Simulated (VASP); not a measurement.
# Li in VASP: a series of runs

The runs below take Li through single point, with PBE.

Program: VASP 6.6.1. These are calculated values, not measurements. Logs are shortened: lines on timing, memory, paths and dates and some standing lists are left out, and cuts for length are marked.

### Step 1. The cell of the first run

Symmetry: R-3m, No. 166, trigonal system. Conventional cell: a = 3.142 Å, b = 3.142 Å, c = 23.064 Å, α = 90.00°, β = 90.00°, γ = 120.00°. Li (site symmetry -3m) has 12 Li at 3.14 Å within 4.1 Å. Within 4.1 Å of Li (site symmetry 3m) lie 12 Li at 3.13 to 3.14 Å.

### Step 2. Single point, PBE (21.91 Å³/atom)

INCAR

```
SYSTEM = Li
PREC = Accurate ; ENCUT = 520
EDIFF = 1E-6 ; ISMEAR = -1
SIGMA = 0.05 ; LREAL = .FALSE.
LASPH = .TRUE. ; NELM = 60
ALGO = Normal ; ISIF = 2
LWAVE = .FALSE. ; LCHARG = .TRUE.
GGA = PE ; LELF = .TRUE.
LVHAR = .TRUE. ; NBANDS = 12
```

KPOINTS

```
Automatic mesh
0
G
  12 12 12
  0 0 0
```

POSCAR

```
Li
1.0
    1.5709026077      0.9069610434      7.6881575040
   -1.5709026077      0.9069610434      7.6881575040
    0.0000000000     -1.8139220869      7.6881575040
Li
3
Direct
    0.0000000000      0.0000000000      0.0000000000
    0.2220000000      0.2220000000      0.2220000000
    0.7780000000      0.7780000000      0.7780000000
```

Potentials or basis: VASP PAW PBE potentials, release 64 (Li_sv).

Started as:

```sh
$ cat potpaw_PBE.64/Li_sv/POTCAR > POTCAR
$ mpirun -np 1 vasp_std > vasp.out
```

OUTCAR:

```text
SYSTEM = Li
   PREC = Accurate
   ENCUT = 520
   EDIFF = 1E-6
   ISMEAR = -1
   LREAL = .FALSE.
   LASPH = .TRUE.
   NELM = 60
   ISIF = 2
   GGA = PE

 ion  position               nearest neighbor table
   1  0.000  0.000  0.000-
   2  0.222  0.222  0.222-
   3  0.778  0.778  0.778-

  LATTYP: Found a trigonal (rhomboedric) cell.
 ALAT       =     7.8992454794
 COS(alpha) =     0.9209034946

  Lattice vectors:

 A1 = (   1.5709026077,   0.9069610434,   7.6881575040)
 A2 = (  -1.5709026077,   0.9069610434,   7.6881575040)
 A3 = (   0.0000000000,  -1.8139220869,   7.6881575040)

Analysis of symmetry for initial positions (statically):
=====================================================================
 Subroutine PRICEL returns:
 Original cell was already a primitive cell.

 Routine SETGRP: Setting up the symmetry group for a
 trigonal (rhombohedral) supercell.

 Subroutine GETGRP returns: Found 12 space group operations
 (whereof 12 operations were pure point group operations)
 out of a pool of 12 trial point group operations.

The static configuration has the point symmetry D_3d.

Analysis of symmetry for dynamics (positions and initial velocities):
=====================================================================
 Subroutine PRICEL returns:
 Original cell was already a primitive cell.

 Routine SETGRP: Setting up the symmetry group for a
 trigonal (rhombohedral) supercell.

 Subroutine GETGRP returns: Found 12 space group operations
 (whereof 12 operations were pure point group operations)
 out of a pool of 12 trial point group operations.

The dynamic configuration has the point symmetry D_3d.

 Subroutine INISYM returns: Found 12 space group operations
 (whereof 12 operations are pure point group operations),
 and found     1 'primitive' translations

----------------------------------------------------------------------------------------

                                     Primitive cell

  volume of cell :      65.7221

  direct lattice vectors                    reciprocal lattice vectors
     1.570902608  0.906961043  7.688157504     0.318288351  0.183763865  0.043356725
    -1.570902608  0.906961043  7.688157504    -0.318288351  0.183763865  0.043356725
     0.000000000 -1.813922087  7.688157504     0.000000000 -0.367527730  0.043356725

  length of vectors
     7.899245479  7.899245479  7.899245479     0.370076259  0.370076259  0.370076259

  position of ions in fractional coordinates (direct lattice)
     0.000000000  0.000000000  0.000000000
     0.222000000  0.222000000  0.222000000
     0.778000000  0.778000000  0.778000000

  ion indices of the primitive-cell ions
   primitive index   ion index
                 1           1
                 2           2
                 3           3

----------------------------------------------------------------------------------------

 KPOINTS: Automatic mesh

Automatic generation of k-mesh.
 Grid dimensions read from file:
 generate k-points for:   12   12   12

 Generating k-lattice:

  Cartesian coordinates                     Fractional coordinates (reciprocal lattice)
     0.026524029  0.015313655  0.003613060     0.083333333 -0.000000000  0.000000000
    -0.026524029  0.015313655  0.003613060    -0.000000000  0.083333333  0.000000000
     0.000000000 -0.030627311  0.003613060     0.000000000  0.000000000  0.083333333

  Length of vectors
     0.030839688  0.030839688  0.030839688

  Shift w.r.t. Gamma in fractional coordinates (k-lattice)
     0.000000000  0.000000000  0.000000000

 Subroutine IBZKPT returns following result:
 ===========================================

 Found    189 irreducible k-points:

 Following reciprocal coordinates:
            Coordinates               Weight
  0.000000  0.000000  0.000000      1.000000
  0.083333  0.000000  0.000000      6.000000
  0.166667  0.000000  0.000000      6.000000
  0.250000  0.000000  0.000000      6.000000
  0.333333  0.000000  0.000000      6.000000
  0.416667  0.000000  0.000000      6.000000
[... 16 lines left out ...]
[... 51 lines left out ...]
  band No.  band energies     occupation
      1     -46.2442      2.00000
      2     -46.2347      2.00000
      3     -46.2309      2.00000
      4      -2.0644      2.00000
      5      -0.4399      2.00000
      6       0.1983      1.96190
      7       5.3784      0.00000
      8       6.7236      0.00000
      9       7.7930      0.00000
     10       8.5497      0.00000
     11       9.9890      0.00000
     12      10.2167      0.00000

 k-point     5 :       0.3333    0.0000    0.0000
  band No.  band energies     occupation
      1     -46.2415      2.00000
      2     -46.2325      2.00000
      3     -46.2293      2.00000
      4      -1.3101      2.00000
      5       0.1947      1.96448
      6       1.0320      0.00001
      7       4.4719      0.00000
      8       5.7907      0.00000
      9       7.3532      0.00000
     10       7.6870      0.00000
     11       8.9057      0.00000
     12       9.4010      0.00000
[... 228 lines left out ...]
      1     -46.2428      2.00000
      2     -46.2338      2.00000
      3     -46.2299      2.00000
      4      -1.6991      2.00000
      5      -0.3983      2.00000
      6       0.8848      0.00011
      7       5.1271      0.00000
      8       6.8749      0.00000
      9       7.1963      0.00000
     10       7.8191      0.00000
     11       8.3625      0.00000
     12       9.6834      0.00000

 k-point    22 :       0.4167    0.1667    0.0000
  band No.  band energies     occupation
      1     -46.2405      2.00000
      2     -46.2318      2.00000
      3     -46.2287      2.00000
      4      -0.9305      2.00000
      5       0.2508      1.89476
      6       1.7316      0.00000
      7       4.5744      0.00000
      8       5.9245      0.00000
      9       6.1543      0.00000
     10       6.8345      0.00000
     11       7.6466      0.00000
     12       8.8477      0.00000

 k-point    23 :       0.5000    0.1667    0.0000
  band No.  band energies     occupation
      1     -46.2388      2.00000
      2     -46.2300      2.00000
      3     -46.2280      2.00000
      4       0.0222      1.99885
      5       1.0443      0.00000
      6       2.2428      0.00000
      7       3.7661      0.00000
      8       4.7771      0.00000
      9       5.4114      0.00000
     10       6.1971      0.00000
     11       7.1998      0.00000
     12       8.5132      0.00000

 k-point    24 :      -0.4167    0.1667    0.0000
  band No.  band energies     occupation
      1     -46.2382      2.00000
      2     -46.2293      2.00000
      3     -46.2278      2.00000
      4       0.7832      0.00086
      5       1.5205      0.00000
      6       1.8182      0.00000
      7       3.8733      0.00000
      8       4.0958      0.00000
      9       4.7003      0.00000
     10       6.4777      0.00000
     11       6.9835      0.00000
     12       8.5754      0.00000

 [... further k-points ...]

------------------------ aborting loop because EDIFF is reached ----------------------------------------

  FORCE on cell =-STRESS in cart. coord.  units (eV):
  Direction    XX          YY          ZZ          XY          YZ          ZX
  --------------------------------------------------------------------------------------
  -------------------------------------------------------------------------------------
  Total       -0.3847466     -0.3847466     -0.4977835      0.0000000      0.0000000      0.0000000
  in kB       -9.3793762     -9.3793762    -12.1349974      0.0000000      0.0000000      0.0000000
  external PRESSURE =     -10.2979166 kB  Pullay stress =       0.0000000 kB

 VOLUME and BASIS-vectors are now :
 -----------------------------------------------------------------------------
  energy-cutoff  :      520.00
  volume of cell :       65.72
      direct lattice vectors                 reciprocal lattice vectors
     1.570902608  0.906961043  7.688157504     0.318288351  0.183763865  0.043356725
    -1.570902608  0.906961043  7.688157504    -0.318288351  0.183763865  0.043356725
     0.000000000 -1.813922087  7.688157504     0.000000000 -0.367527730  0.043356725

 POSITION                                       TOTAL-FORCE (eV/Angst)
 -----------------------------------------------------------------------------------
      0.00000      0.00000      0.00000         0.000000      0.000000      0.000000
      0.00000     -0.00000      5.12031         0.000000     -0.000000      0.008247
      0.00000     -0.00000     17.94416         0.000000      0.000000     -0.008247
 -----------------------------------------------------------------------------------
    total drift:                               -0.000000     -0.000000      0.000000

  FREE ENERGIE OF THE ION-ELECTRON SYSTEM (eV)
  ---------------------------------------------------
  free  energy   TOTEN  =        -5.7129925388 eV

  energy  without entropy=       -5.7015217271  energy(sigma->0) =       -5.70725713
```

Run time: 18 min. Hardware: 1 thread of Intel Xeon 8259CL, shared host; peak memory 0.5 GiB.

Results:

```yaml
Free_energy: -5.7130 eV
Largest_force: 0.008 eV/Å
Band_gap_on_the_k_mesh: zero (an odd number of electrons rules out a gap without spin polarisation)
```

Forces in eV/Å, atoms in the order of the input:
```
Li   0.000  0.000  0.000
Li   0.000  0.000  0.008
Li   0.000  0.000 -0.008
```

Caveat: the cutoff is under 1.25 times the usual one of these potentials, so pressure, stress and relaxed cells hold a basis-set (Pulay) error.

### Step 3. Single point, PBE (equal xy, yz and zx shear strains of -1 %)

INCAR

```
PREC = Accurate ; ENCUT = 520
EDIFF = 1E-6 ; ISMEAR = -1
SIGMA = 0.05 ; LREAL = F
LASPH = T ; NELM = 100
ALGO = Normal ; ISIF = 2
LWAVE = F ; LCHARG = T
GGA = PE ; LELF = T
LVHAR = T ; NBANDS = 12
```

KPOINTS

```
regular mesh
0
Gamma
  12 12 12
```

POSCAR

```
Li
1.0
    1.5080815607      0.8494870004      7.5760716002
   -1.5929163707      0.8649919900      7.5915765898
   -0.0289896900     -1.8283034905      7.5972518100
Li
3
Direct
    0.0000000000      0.0000000000      0.0000000000
    0.2220000000      0.2220000000      0.2220000000
    0.7780000000      0.7780000000      0.7780000000
```

Potentials or basis: VASP PAW PBE potentials, release 64 (Li_sv).

Started as:

```sh
$ cat potpaw_PBE.64/Li_sv/POTCAR > POTCAR
$ mpirun -np 1 vasp_std > vasp.out
```

It took 44 min on 1 thread of Oxide Virtual Turin-like, shared host; peak memory 0.77 GiB.

The run converged. Its results:

| Item | Value |
| --- | --- |
| Free energy | -5.7239 eV |
| Largest force | 0.010 eV/Å |
| Band gap on the k mesh | zero (an odd number of electrons rules out a gap without spin polarisation) |

Forces in eV/Å, atoms in the order of the input:
```
Li   0.000  0.000  0.000
Li  -0.004  0.000  0.009
Li   0.004  0.000 -0.009
```

Levels at points of the mesh, in eV from the Fermi level:
```
           k point  band 1  band 2  band 3  band 4  band 5  band 6  band 7  band 8  band 9  band 10
(0.00, 0.00, 0.00)  -46.57  -46.56  -46.56   -3.49   -1.55   -1.55    5.55    5.57   12.39    12.56
(0.50, 0.00, 0.00)  -46.56  -46.55  -46.55    0.01    0.88    1.02    3.61    3.89    4.51     8.13
(0.00, 0.50, 0.00)  -46.56  -46.55  -46.55   -0.07    0.78    1.03    3.62    3.70    4.32     8.24
(0.50, 0.50, 0.00)  -46.56  -46.55  -46.55    0.27    0.32    1.16    3.09    4.39    5.46     6.53
(0.00, 0.00, 0.50)  -46.56  -46.55  -46.55   -0.04    0.81    1.09    3.69    3.71    4.32     8.35
(0.50, 0.00, 0.50)  -46.56  -46.55  -46.55    0.23    0.31    1.12    3.07    4.31    5.39     6.55
(0.00, 0.50, 0.50)  -46.56  -46.55  -46.55    0.26    0.41    1.18    3.23    4.29    5.37     6.77
(0.50, 0.50, 0.50)  -46.57  -46.57  -46.56   -3.00   -3.00    0.03    2.83   10.26   10.30    12.12
```

Caveat: the cell differs from its parent crystal (equal xy, yz and zx shear strains of -1 %); the cutoff is under 1.25 times the usual one of these potentials, so pressure, stress and relaxed cells hold a basis-set (Pulay) error.

### Step 4. Single point, PBE (equal xx and yy strain of -2 %)

INCAR

```
SYSTEM = Li
  PREC = Accurate
  ENCUT = 750
  EDIFF = 1E-6
  ISMEAR = -1
  SIGMA = 0.05
  LREAL = .FALSE.
  LASPH = .TRUE.
  NELM = 120
  ALGO = Normal
  ISIF = 2
  LWAVE = .FALSE.
  LCHARG = .FALSE.
  GGA = PE
  NBANDS = 12
  GGA_COMPAT = .FALSE.
```

KPOINTS

```
Automatic mesh
0
G
  12 12 12
  0 0 0
```

POSCAR

```
Li
1.0
    1.5194889864      0.8772773753      7.5883000000
   -1.5194889864      0.8772773753      7.5883000000
    0.0000000000     -1.7545547507      7.5883000000
Li
3
Direct
    0.0000000000      0.0000000000      0.0000000000
    0.2220000000      0.2220000000      0.2220000000
    0.7780000000      0.7780000000      0.7780000000
```

Started as:

```sh
$ cat potpaw_PBE.64/Li_sv/POTCAR > POTCAR
$ mpirun -np 1 vasp_std > vasp.out
```

Run time: 21 min. Hardware: 1 thread of Oxide Virtual Turin-like, shared host; peak memory 0.67 GiB.

Results (log left out):

```
Free energy            : -5.7254 eV
Pressure               : -0.1 GPa
Largest force          : 0.009 eV/Å
Band gap on the k mesh : zero (an odd number of electrons rules out a gap without spin polarisation)
```

Forces in eV/Å, atoms in the order of the input:
```
Li   0.000  0.000  0.000
Li   0.000  0.000  0.009
Li   0.000  0.000 -0.009
```

Stress tensor (GPa, compression positive):
```
 0.12  0.00  0.00
 0.00  0.12  0.00
 0.00  0.00 -0.64
```

Levels at points of the mesh, in eV from the Fermi level:
| k point | band 2 | band 3 | band 4 | band 5 | band 6 | band 7 | band 8 | band 9 |
| --- | --- | --- | --- | --- | --- | --- | --- | --- |
| (0.00, 0.00, 0.00) | -46.48 | -46.48 | -3.55 | -1.63 | -1.63 | 5.47 | 5.50 | 13.07 |
| (0.50, 0.00, 0.00) | -46.47 | -46.47 | 0.00 | 0.89 | 1.09 | 3.79 | 3.90 | 4.51 |
| (0.50, 0.50, 0.00) | -46.47 | -46.46 | 0.29 | 0.37 | 1.23 | 3.30 | 4.44 | 5.52 |
| (0.50, 0.50, 0.50) | -46.48 | -46.47 | -3.06 | -3.06 | -0.09 | 2.79 | 10.18 | 10.22 |

Caveat: the cell differs from its parent crystal (equal xx and yy strain of -2 %).

### Step 5. Single point, PBE (equal xx and yy strain of +1 %)

INCAR

```
SYSTEM = Li
PREC = Accurate
ENCUT = 750
EDIFF = 1E-6
ISMEAR = -1
SIGMA = 0.05
LREAL = .FALSE.
LASPH = .TRUE.
NELM = 120
ALGO = Normal
ISIF = 2
LWAVE = .FALSE.
LCHARG = .FALSE.
GGA = PE
NBANDS = 12
GGA_COMPAT = .FALSE.
```

KPOINTS

```
regular mesh
0
G
  12 12 12
  0 0 0
```

POSCAR

```
Li
1.0
    1.5660039554      0.9041328052      7.5883000000
   -1.5660039554      0.9041328052      7.5883000000
    0.0000000000     -1.8082656104      7.5883000000
Li
3
Direct
    0.0000000000      0.0000000000      0.0000000000
    0.2220000000      0.2220000000      0.2220000000
    0.7780000000      0.7780000000      0.7780000000
```

Started as:

```sh
$ cat potpaw_PBE.64/Li_sv/POTCAR > POTCAR
$ mpirun -np 1 vasp_std > vasp.out
```

It took 19 min on 1 thread of Oxide Virtual Turin-like, shared host; peak memory 0.67 GiB.

The run converged. Its results:

| Item | Value |
| --- | --- |
| Free energy | -5.7191 eV |
| Pressure | -0.9 GPa |
| Largest force | 0.008 eV/Å |
| Band gap on the k mesh | zero (an odd number of electrons rules out a gap without spin polarisation) |

Forces on the atoms (eV/Å):
```
Li   0.000  0.000  0.000
Li   0.000  0.000  0.008
Li   0.000  0.000 -0.008
```

Levels at points of the mesh, in eV from the Fermi level:
```
           k point  band 1  band 2  band 3  band 4  band 5  band 6  band 7  band 8  band 9  band 10
(0.00, 0.00, 0.00)  -46.60  -46.59  -46.59   -3.47   -1.52   -1.52    5.58    5.60   12.21    12.21
(0.50, 0.00, 0.00)  -46.59  -46.58  -46.58   -0.04    0.79    1.04    3.56    3.70    4.32     8.20
(0.50, 0.50, 0.00)  -46.59  -46.58  -46.58    0.24    0.34    1.11    3.04    4.28    5.35     6.57
(0.50, 0.50, 0.50)  -46.60  -46.59  -46.58   -2.98   -2.97    0.09    2.83   10.29   10.34    11.90
```

Caveat: the cell differs from its parent crystal (equal xx and yy strain of +1 %).

### Step 6. Single point, PBE (equal xx and yy strain of +3 %)

INCAR

```
PREC = Accurate
ENCUT = 750
EDIFF = 1E-6
ISMEAR = -1
SIGMA = 0.05
LREAL = False
LASPH = True
NELM = 120
ALGO = Normal
ISIF = 2
LWAVE = False
LCHARG = False
GGA = PE
NBANDS = 12
GGA_COMPAT = False
```

KPOINTS

```
regular mesh
0
Gamma
  12 12 12
```

POSCAR

```
Li
1.0
    1.5970139347      0.9220364251      7.5883000000
   -1.5970139347      0.9220364251      7.5883000000
    0.0000000000     -1.8440728502      7.5883000000
Li
3
Direct
    0.0000000000      0.0000000000      0.0000000000
    0.2220000000      0.2220000000      0.2220000000
    0.7780000000      0.7780000000      0.7780000000
```

Potentials or basis: VASP PAW PBE potentials, release 64 (Li_sv).

Started as:

```sh
$ cat potpaw_PBE.64/Li_sv/POTCAR > POTCAR
$ mpirun -np 1 vasp_std > vasp.out
```

Wall time 16 min (1 thread of Oxide Virtual Turin-like, shared host); peak memory 0.68 GiB.

The run converged. Its results:

```yaml
Free_energy: -5.7024 eV
Pressure: -1.3 GPa
Largest_force: 0.008 eV/Å
Band_gap_on_the_k_mesh: zero (an odd number of electrons rules out a gap without spin polarisation)
```

Forces in eV/Å, atoms in the order of the input:
```
Li   0.000  0.000  0.000
Li   0.000  0.000  0.008
Li   0.000  0.000 -0.008
```

Stress tensor (GPa, compression positive):
```
-1.42  0.00  0.00
 0.00 -1.42  0.00
 0.00  0.00 -1.00
```

Levels at points of the mesh, in eV from the Fermi level:
| k point | band 2 | band 3 | band 4 | band 5 | band 6 | band 7 | band 8 | band 9 |
| --- | --- | --- | --- | --- | --- | --- | --- | --- |
| (0.00, 0.00, 0.00) | -46.66 | -46.66 | -3.42 | -1.44 | -1.44 | 5.65 | 5.68 | 11.67 |
| (0.50, 0.00, 0.00) | -46.65 | -46.65 | -0.07 | 0.73 | 1.01 | 3.42 | 3.58 | 4.21 |
| (0.50, 0.50, 0.00) | -46.65 | -46.65 | 0.21 | 0.32 | 1.04 | 2.88 | 4.18 | 5.26 |
| (0.50, 0.50, 0.50) | -46.66 | -46.65 | -2.92 | -2.92 | 0.20 | 2.87 | 10.36 | 10.41 |

Caveat: the cell differs from its parent crystal (equal xx and yy strain of +3 %).

### Step 7. Overview

```tsv
cell	cutoff (eV)	gap on the mesh (eV)	pressure (GPa)	largest force (eV/Å)
a = 7.899 Å, angles 22.9°, 3 atoms	520	none	-	0.01
a = 7.771, b = 7.805, c = 7.814 Å, angles 23.0, 22.9, 23.0°, 3 atoms	520	none	-	0.01
a = 7.789 Å, angles 22.5°, 3 atoms	750	none	-0.1	0.01
a = 7.801 Å, angles 23.2°, 3 atoms	750	none	-0.9	0.01
a = 7.809 Å, angles 23.6°, 3 atoms	750	none	-1.3	0.01
```

Alike in all rows: task single point; level PBE; potentials or basis VASP PAW PBE potentials, release 64 (Li_sv); no spin polarisation; k mesh 12 × 12 × 12; smearing fermi-dirac 0.05 eV.

Caveats: the cutoff is under 1.25 times the usual one of these potentials, so pressure, stress and relaxed cells hold a basis-set (Pulay) error (at least some runs).

Total energies depend on the potentials used, so only differences within one code and one set of settings carry meaning.
